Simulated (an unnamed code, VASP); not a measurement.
**One calculation of ZrS2, two programs**

File INCAR:

```
PREC = Accurate ; ENCUT = 500
EDIFF = 1E-6 ; ISMEAR = 0
SIGMA = 0.1 ; LREAL = False
LASPH = True ; NELM = 120
ALGO = Normal ; ISIF = 2
LWAVE = False ; LCHARG = False
GGA = PE ; NBANDS = 19
GGA_COMPAT = False
```

File KPOINTS:

```
regular mesh
0
Gamma
  6 6 2
```

Contents of POSCAR:

```
ZrS2
1.0
    2.6512682700      0.0000000000      0.0000000000
   -1.3256341300      2.2960656700      0.0000000000
    0.0000000000      0.0000000000     14.0463870200
Zr S
1 2
Direct
    0.0000000000      0.0000000000      0.0000000000
    0.3333333300      0.6666666700      0.0940123100
    0.3333333300      0.6666666700      0.9059876900
```

Input for the unnamed code:

```yaml
crystal:
  lattice:
    - [2.65126827, 0.0, 0.0]
    - [-1.32563413, 2.29606567, 0.0]
    - [0.0, 0.0, 14.04638702]
  atoms:
    - { symbol: Zr, position: [0.0, 0.0, 0.0] }
    - { symbol: S, position: [0.33333333, 0.66666667, 0.09401231] }
    - { symbol: S, position: [0.33333333, 0.66666667, 0.90598769] }
basis:
  ecutwfc: 420
kpoints:
  mp_grid: { grid: [6, 6, 2] }
hamiltonian:
  xc: pbe
scf:
  occupations: { method: gaussian, width: 0.1 }
  lower_state_search: "off"
output:
  forces: true
  stress: true
  eigenvalues: true
```

Change from the starting cell: species swapped into the MoSe2 type (P-6m2, No. 187).

Alike in both runs: task single point; functional PBE; k mesh 6 × 6 × 2; occupations gaussian, width 0.1 eV; no spin polarisation.

|  | VASP | unnamed code |
| --- | --- | --- |
| version | VASP 6.6.1 | unnamed code |
| potentials or method | VASP PAW PBE potentials, release 64 (Zr_sv, S), cutoff 500 eV | scalar-relativistic, plane waves, PAW |
| valence electrons in the cell | 24 | 24 |

```csv
,VASP,unnamed code,unnamed code less VASP
gap on the k mesh at the Fermi level (eV),none,none,-
rms of the force components (eV/Å),9.649,9.738,+0.0897
```

Atom by atom the forces differ by 0.090 eV/Å (rms over components). A gap of «none» marks a metal or a gap that the smearing closes.

The k mesh is coarse, so the values compare programs but aren't converged. Noted on VASP's run: the cell as given lies far from equilibrium.

Time and hardware:

|  | unnamed code | VASP |
| --- | --- | --- |
| wall time | 1.4 s | not given |
| run on | 1 thread | 1 core |
| processor | AMD EPYC 9R14 (Zen 4) | AMD EPYC 7R43 (Zen 3) |
| launch command | `dft run input.yaml --threads 1 --pin off --max-ram 2560MiB --backend cpu --events-out ev --progress --plain --runs-dir out` | `mpirun -np 1 vasp_std > vasp.out` |

Each run was timed once on a host shared with other jobs, which can slow it. A time includes anything else that the run computed. The unnamed code was a development build.
